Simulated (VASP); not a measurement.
# Ti in VASP: a series of runs, part 2 of 2

VASP 6.6.1.

### Step 3. Single point, LDA

This run uses another cell than the first one.

Input file INCAR:

```
SYSTEM = Ti
PREC = Accurate
ENCUT = 400
EDIFF = 1E-6
ISMEAR = 0
SIGMA = 0.1
LREAL = .False.
LASPH = .True.
NELM = 120
ALGO = Normal
ISIF = 2
LWAVE = .False.
LCHARG = .True.
LDIPOL = .True.
IDIPOL = 3
DIPOL = 0.5 0.5 0.333
LELF = .True.
LVHAR = .True.
LVACPOTAV = .True.
NBANDS = 32
GGA_COMPAT = .False.
NELMDL = -8
```

Input file KPOINTS:

```
regular mesh
0
Gamma
  9 9 1
  0 0 0
```

Input file POSCAR:

```
Ti
1.0
    2.8641158409      0.0000000000      0.0000000000
   -1.4320579204      2.4803970776      0.0000000000
    0.0000000000      0.0000000000     22.2412394081
Ti
4
Direct
    0.6666666667      0.3333333333      0.1798460925
    0.3333333333      0.6666666667      0.2818047755
    0.6666666667      0.3333333333      0.3878689317
    0.3333333333      0.6666666667      0.4829424840
```

Potentials or basis: VASP PAW LDA potentials, release 64 (Ti_sv).

The run is started by

```
cat potpaw_LDA.64/Ti_sv/POTCAR > POTCAR
mpirun -np 1 vasp_std > vasp.out
```

OUTCAR:

```text
SYSTEM = Ti
   PREC = Accurate
   ENCUT = 400
   EDIFF = 1E-6
   ISMEAR = 0
   LREAL = .False.
   LASPH = .True.
   NELM = 120
   ISIF = 2
   NELMDL = -8

 ion  position               nearest neighbor table
   1  0.667  0.333  0.180-   2 2.81   2 2.81   2 2.81
   2  0.333  0.667  0.282-   1 2.81   1 2.81   1 2.81   3 2.88   3 2.88   3 2.88
   3  0.667  0.333  0.388-   4 2.68   4 2.68   4 2.68   2 2.88   2 2.88   2 2.88
   4  0.333  0.667  0.483-   3 2.68   3 2.68   3 2.68

  LATTYP: Found a hexagonal cell.
 ALAT       =     2.8641158409
 C/A-ratio  =     7.7654817904

  Lattice vectors:

 A1 = (   2.8641158409,   0.0000000000,   0.0000000000)
 A2 = (  -1.4320579204,   2.4803970776,   0.0000000000)
 A3 = (   0.0000000000,   0.0000000000,  22.2412394081)

Analysis of symmetry for initial positions (statically):
=====================================================================
 Subroutine PRICEL returns:
 Original cell was already a primitive cell.

 Routine SETGRP: Setting up the symmetry group for a
 hexagonal supercell.

 Subroutine GETGRP returns: Found  6 space group operations
 (whereof  6 operations were pure point group operations)
 out of a pool of 24 trial point group operations.

The static configuration has the point symmetry C_3v.

Analysis of symmetry for dynamics (positions and initial velocities):
=====================================================================
 Subroutine PRICEL returns:
 Original cell was already a primitive cell.

 Routine SETGRP: Setting up the symmetry group for a
 hexagonal supercell.

 Subroutine GETGRP returns: Found  6 space group operations
 (whereof  6 operations were pure point group operations)
 out of a pool of 24 trial point group operations.

The dynamic configuration has the point symmetry C_3v.

 Subroutine INISYM returns: Found  6 space group operations
 (whereof  6 operations are pure point group operations),
 and found     1 'primitive' translations

[... 110 lines left out ...]
   GGA     = CA    functional components
   LHFCALC =     F    Hartree Fock is set to
   AEXX    =    0.0000 exact exchange contribution
   IVDW    =     0    specifies the selected vdW correction
   LEPSILON=     F    determine dielectric tensor
   LRPA    =     F    only Hartree local field effects (RPA)
 non-spin polarized calculation
 Gauss-broadening in eV      SIGMA  =   0.10
  energy-cutoff  :      400.00
  volume of cell :      158.00
 maximum number of plane-waves:      2905
 NGX is ok and might be reduce to    20

 dipolmoment           0.000000      0.000000      0.000582 electrons x Angstroem

 number of electron      48.0000015 magnetization

 dipolmoment           0.000000      0.000000     -0.003681 electrons x Angstroem

 Free energy of the ion-electron system (eV)
  ---------------------------------------------------
  ext. energy  EPLUGINS =         0.00000000
  ---------------------------------------------------
  free energy    TOTEN  =       -32.14395159 eV

  energy without entropy =      -32.09901317  energy(sigma->0) =      -32.12148238

 E-fermi :   1.0176     XC(G=0):  -5.9443

 val. band max:        0.9861471184   @ k =   0.3333   0.3333   0.0000
 cond. band min:       1.0280790585   @ k =   0.3333   0.0000   0.0000
 fundamental gap:      0.0419319400
 Fermi energy:         1.0176005830

 k-point     1 :       0.0000    0.0000    0.0000
  band No.  band energies     occupation
      1     -55.1526      2.00000
      2     -55.1036      2.00000
      3     -54.9042      2.00000
      4     -54.8018      2.00000
      5     -32.0694      2.00000
      6     -31.9616      2.00000
[... 409 lines left out ...]
     31       3.1590      0.00000
     32       3.6826      0.00000

------------------------ aborting loop because EDIFF is reached ----------------------------------------

  FORCE on cell =-STRESS in cart. coord.  units (eV):
  Direction    XX          YY          ZZ          XY          YZ          ZX
  --------------------------------------------------------------------------------------
  -------------------------------------------------------------------------------------
  Total       -1.9667378     -1.9667378     -1.8058941     -0.0000000      0.0000000     -0.0000000
  in kB      -19.9428062    -19.9428062    -18.3118446     -0.0000000      0.0000000     -0.0000000
  external PRESSURE =     -19.3991524 kB  Pullay stress =       0.0000000 kB

 VOLUME and BASIS-vectors are now :
 -----------------------------------------------------------------------------
  energy-cutoff  :      400.00
  volume of cell :      158.00
      direct lattice vectors                 reciprocal lattice vectors
     2.864115841  0.000000000  0.000000000     0.349147889  0.201580628  0.000000000
    -1.432057920  2.480397078  0.000000000     0.000000000  0.403161256  0.000000000
     0.000000000  0.000000000 22.241239408     0.000000000  0.000000000  0.044961523

 POSITION                                       TOTAL-FORCE (eV/Angst)
 -----------------------------------------------------------------------------------
      1.43206      0.82680      4.00000         0.000000      0.000000      0.597765
     -0.00000      1.65360      6.26769        -0.000000     -0.000000     -0.525415
      1.43206      0.82680      8.62669         0.000000     -0.000000     -0.133777
     -0.00000      1.65360     10.74124         0.000000      0.000000      0.061427
 -----------------------------------------------------------------------------------
    total drift:                               -0.000000      0.000000      0.000055

  FREE ENERGIE OF THE ION-ELECTRON SYSTEM (eV)
  ---------------------------------------------------
  free  energy   TOTEN  =       -32.1439515859 eV

  energy  without entropy=      -32.0990131684  energy(sigma->0) =      -32.12148238

 vacuum level on the upper side and lower side of the slab         5.674         5.768
```

OSZICAR:

```text
N       E                     dE             d eps       ncg     rms          rms(c)
DAV:   1     0.532640245301E+03    0.53264E+03   -0.24083E+04   920   0.134E+03
DAV:   2     0.361086334792E+02   -0.49653E+03   -0.48514E+03   832   0.457E+02
DAV:   3    -0.265443114776E+02   -0.62653E+02   -0.60836E+02  1336   0.142E+02
DAV:   4    -0.369265849253E+02   -0.10382E+02   -0.10300E+02  1144   0.494E+01
[... 24 lines left out ...]
DAV:  29    -0.321439329085E+02   -0.11576E-04   -0.14674E-06   736   0.108E-02    0.421E-03
DAV:  30    -0.321439449875E+02   -0.12079E-04   -0.14297E-06   672   0.112E-02    0.290E-03
DAV:  31    -0.321439472206E+02   -0.22331E-05   -0.30358E-07   624   0.396E-03    0.271E-03
DAV:  32    -0.321439507910E+02   -0.35704E-05   -0.38780E-07   568   0.464E-03    0.131E-03
DAV:  33    -0.321439515859E+02   -0.79486E-06   -0.10350E-07   528   0.222E-03
   1 F= -.32143952E+02 E0= -.32121482E+02  d E =-.449384E-01
```

It took 2.3 min on 1 thread of Intel Xeon 8481C, shared host; peak memory 0.2 GiB.

What came out:

```yaml
Free_energy: -32.1440 eV
Largest_force: 0.598 eV/Å
Band_gap_on_the_k_mesh: zero (bands 24 and 25 overlap by 1.02 eV)
```

Forces on the atoms (eV/Å):
```
Ti   0.000  0.000  0.598
Ti   0.000  0.000 -0.525
Ti   0.000  0.000 -0.134
Ti   0.000  0.000  0.061
```

The gap in the log of VASP goes by the Fermi energy; the results here count the filled bands.